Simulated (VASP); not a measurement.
# SiC (Cm) in VASP: further runs, part 2 of 2

VASP 6.6.1.

### Step 5. Single point, r2SCAN (the part above a cut slid along it)

POSCAR reads:

```
SiC
1.0
   -3.0759982064      0.0000000000      0.0000000000
   -1.5379991032     -2.6638925888      0.0000000000
   -2.6913446307     -1.5538485470     10.0960000000
Si C
4 4
Direct
   -0.0479990417     -0.0479990417      0.6537500000
    0.2436509583      0.2436509583      0.1537500000
    0.1395092917      0.1395092917      0.9037500000
    0.4311592917      0.4311592917      0.4037500000
   -0.1602842917     -0.1602842917      0.8462500000
    0.1313657083      0.1313657083      0.3462500000
    0.6105240417      0.6105240417      0.0962500000
    0.3188740417      0.3188740417      0.5962500000
```

INCAR.step1 reads:

```
SYSTEM = SiC
  ALGO = Normal
  EDIFF = 1E-4
  ENCUT = 520
  GGA = PE
  ISMEAR = 0
  LASPH = .True.
  LCHARG = .False.
  LREAL = .False.
  LWAVE = .True.
  NBANDS = 26
  NELM = 60
  PREC = Accurate
  SIGMA = 0.05
```

INCAR.step2 reads:

```
SYSTEM = SiC
  ALGO = Normal
  EDIFF = 1E-6
  ENCUT = 520
  ISIF = 2
  ISMEAR = 0
  ISTART = 1
  LASPH = .True.
  LCHARG = .False.
  LMIXTAU = .True.
  LREAL = .False.
  LWAVE = .False.
  METAGGA = R2SCAN
  NBANDS = 26
  NELM = 60
  PREC = Accurate
  SIGMA = 0.05
```

KPOINTS reads:

```
k-points
0
Gamma
  8 8 3
  0 0 0
```

Started as:

```bash
$ cat potpaw_PBE.64/Si/POTCAR potpaw_PBE.64/C/POTCAR > POTCAR
$ cp INCAR.step1 INCAR
$ mpirun -np 1 vasp_std > vasp.out
$ cp INCAR.step2 INCAR
$ mpirun -np 1 vasp_std > vasp.out
```

It took 7.2 min on 1 thread of AMD EPYC 7R13 (Zen 3), shared host; peak memory 0.23 GiB.

Results (log left out):

| Property | Result |
| --- | --- |
| Free energy | -74.4464 eV |
| Pressure | 0.1 GPa |
| Largest force | 1.946 eV/Å |
| Band gap on the k mesh | 0.37 eV (least direct gap 0.78 eV) |

Forces in eV/Å, atoms in the order of the input:
```
Si  -0.241 -0.139  0.225
Si  -0.237 -0.137  0.790
Si  -0.380 -0.220  0.461
Si  -0.022 -0.013  0.472
C   -0.570 -0.329 -1.831
C    0.128  0.074 -0.376
C    1.364  0.787  0.815
C   -0.042 -0.024 -0.556
```

Stress tensor (GPa, compression positive):
```
-1.90  3.49  7.79
 3.49 -5.93  4.50
 7.79  4.50  8.12
```

Levels at points of the mesh, in eV from the valence-band top:
```csv
k point,band 13,band 14,band 15,band 16,band 17,band 18,band 19,band 20
"(0.00, 0.00, 0.00)",-1.14,-0.94,-0.89,-0.04,4.05,4.96,5.65,5.99
"(0.50, 0.00, 0.00)",-3.33,-3.10,-2.23,-0.41,0.37,2.14,3.07,3.57
"(0.50, 0.50, 0.00)",-3.35,-3.01,-2.13,-1.73,1.46,2.13,2.96,3.76
```

Caveat: the cell differs from its parent crystal (the part above a cut slid along it); the stress differs along the axes, from -6 to 8 GPa; semilocal functionals underestimate gaps, and a narrow one can read as zero; the PAW data sets were made with another functional, which shifts forces and pressure a little. A k mesh can miss the band edges.

### Step 6. Single point, r2SCAN (the part above a cut slid along it)

POSCAR reads:

```
SiC
1.0
   -3.0759982064      0.0000000000      0.0000000000
   -1.5379991032     -2.6638925888      0.0000000000
   -3.4604979822     -1.9979194416     10.0960000000
Si C
4 4
Direct
   -0.1569791667     -0.1569791667      0.6537500000
    0.2180208333      0.2180208333      0.1537500000
   -0.0111458333     -0.0111458333      0.9037500000
    0.3638541667      0.3638541667      0.4037500000
   -0.3013541667     -0.3013541667      0.8462500000
    0.0736458333      0.0736458333      0.3462500000
    0.5944791667      0.5944791667      0.0962500000
    0.2194791667      0.2194791667      0.5962500000
```

INCAR.step1 reads:

```
SYSTEM = SiC
ALGO     = Normal         ! electronic algorithm
EDIFF    = 1E-4           ! SCF threshold, eV
ENCUT    = 520            ! plane-wave cutoff, eV
GGA      = PE             ! functional
ISMEAR   = 0              ! smearing method
LASPH    = .True.         ! aspherical terms in the spheres
LCHARG   = .False.        ! write CHGCAR
LREAL    = .False.        ! projectors in reciprocal space
LWAVE    = .True.         ! write WAVECAR
NBANDS   = 26             ! bands
NELM     = 60             ! most SCF steps
PREC     = Accurate       ! precision mode
SIGMA    = 0.05           ! smearing width, eV
```

INCAR.step2 reads:

```
SYSTEM = SiC
ALGO     = Normal         ! electronic algorithm
EDIFF    = 1E-6           ! SCF threshold, eV
ENCUT    = 520            ! plane-wave cutoff, eV
ISIF     = 2              ! what is computed and relaxed
ISMEAR   = 0              ! smearing method
ISTART   = 1            
LASPH    = .True.         ! aspherical terms in the spheres
LCHARG   = .False.        ! write CHGCAR
LMIXTAU  = .True.       
LREAL    = .False.        ! projectors in reciprocal space
LWAVE    = .False.        ! write WAVECAR
METAGGA  = R2SCAN         ! meta-GGA
NBANDS   = 26             ! bands
NELM     = 60             ! most SCF steps
PREC     = Accurate       ! precision mode
SIGMA    = 0.05           ! smearing width, eV
```

KPOINTS is that of step 5.

Potentials or basis: VASP PAW PBE potentials, release 64 (Si, C).

Started as:

```bash
$ cat potpaw_PBE.64/Si/POTCAR potpaw_PBE.64/C/POTCAR > POTCAR
$ cp INCAR.step1 INCAR
$ mpirun -np 1 vasp_std > vasp.out
$ cp INCAR.step2 INCAR
$ mpirun -np 1 vasp_std > vasp.out
```

Run time: 8.4 min. Hardware: 1 thread of AMD EPYC 7R13 (Zen 3), shared host; peak memory 0.23 GiB.

The run converged. Its results:

```yaml
Free_energy: -74.6715 eV
Pressure: 0.3 GPa
Largest_force: 2.629 eV/Å
Band_gap_on_the_k_mesh: 0.71 eV (least direct gap 1.39 eV)
```

Forces on the atoms (eV/Å):
```
Si   0.256  0.148  0.262
Si   0.155  0.089  0.842
Si   1.382  0.798  0.405
Si  -0.004 -0.003  0.506
C    0.578  0.334 -1.675
C   -0.188 -0.109 -0.421
C   -2.205 -1.273  0.655
C    0.026  0.015 -0.575
```

Stress tensor (GPa, compression positive):
```
 -4.37  -1.86 -12.03
 -1.86  -2.22  -6.95
-12.03  -6.95   7.43
```

Levels at points of the mesh, in eV from the valence-band top:
```tsv
k point	band 12	band 13	band 14	band 15	band 16	band 17	band 18	band 19	band 20	band 21
(0.00, 0.00, 0.00)	-1.20	-1.20	-0.96	-0.90	0.00	4.22	4.97	5.68	5.97	6.15
(0.50, 0.00, 0.00)	-3.52	-3.34	-3.04	-2.24	-1.25	1.50	1.98	3.01	3.59	4.47
(0.50, 0.50, 0.00)	-3.45	-3.31	-3.12	-2.11	-0.69	0.71	2.03	3.09	3.65	4.39
```

Caveat: the cell differs from its parent crystal (the part above a cut slid along it); the stress differs along the axes, from -4 to 7 GPa; semilocal functionals underestimate gaps, and a narrow one can read as zero; the PAW data sets were made with another functional, which shifts forces and pressure a little. A k mesh can miss the band edges.

### Step 7. Overview

| cell | gap on the mesh (eV) | pressure (GPa) | largest force (eV/Å) |
| --- | --- | --- | --- |
| a = 3.076, b = 3.076, c = 10.106 Å, angles 87.8, 87.8, 60.0°, 8 atoms | 2.60 | -0.2 | 1.59 |
| a = 3.076, b = 3.076, c = 10.183 Å, angles 83.5, 83.5, 60.0°, 8 atoms | 0.37 | -1.3 | 1.56 |
| a = 3.076, b = 3.076, c = 10.337 Å, angles 79.3, 79.3, 60.0°, 8 atoms | 0.47 | -1.5 | 1.07 |
| a = 3.076, b = 3.076, c = 10.563 Å, angles 75.2, 75.2, 60.0°, 8 atoms | 0.37 | 0.1 | 1.95 |
| a = 3.076, b = 3.076, c = 10.858 Å, angles 71.4, 71.4, 60.0°, 8 atoms | 0.71 | 0.3 | 2.63 |

Alike in all rows: task single point; level r2SCAN; potentials or basis VASP PAW PBE potentials, release 64 (Si, C); no spin polarisation; k mesh 8 × 8 × 3; cutoff (eV) 520; smearing gaussian 0.05 eV.

Caveats: the PAW data sets were made with another functional, which shifts forces and pressure a little; semilocal functionals underestimate gaps, and a narrow one can read as zero (at least some runs); the stress differs along the axes, from -5 to 1 GPa (at least some runs); the stress differs along the axes, from -5 to 2 GPa (at least some runs); the stress differs along the axes, from -6 to 8 GPa (at least some runs); the stress differs along the axes, from -4 to 7 GPa (at least some runs).

Absolute energies hang on the potentials; compare differences alone.
